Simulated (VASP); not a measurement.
Ti4C, 5 atoms in the cell. The cell holds a slab with vacuum, 5 atoms: a = 2.868 Å, b = 4.055 Å, c = 19.605 Å, α = 90.00°, β = 90.00°, γ = 90.00°. 

```yaml
Program: VASP 6.6.1
Task: relaxation of the atoms
Functional: PBEsol
Potentials_or_basis: VASP PAW PBE potentials, release 64 (Ti_sv, C)
Cutoff: 520 eV
k_mesh: 9 × 7 × 1
Occupations: gaussian, width 0.1 eV
Spin: no spin polarisation
Dipole_correction: yes
Atoms_held_fixed_from_0: "[0, 1, 2, 3]"
Further_INCAR_settings: ALGO = Fast; EDIFF = 1e-06; IBRION = 2; EDIFFG = -0.025; NSW = 36
Atoms_held_along_some_axes_from_0: atom 4 along a and b
```

Potentials or basis: VASP PAW PBE potentials, release 64 (Ti_sv, C).

Run with:

```console
$ cat potpaw_PBE.64/Ti_sv/POTCAR potpaw_PBE.64/C/POTCAR > POTCAR
$ mpirun -np 1 vasp_std > vasp.out
```

Hardware: 1 thread of Oxide Virtual Turin-like Processor, with other jobs on the host.

Problem. How long does it take, and how much memory?

Solution. It took 55 min on 1 thread of Oxide Virtual Turin-like Processor, on a shared host, peak memory 0.37 GiB. Counts: scf iterations 219, k points 20, ion steps 7.
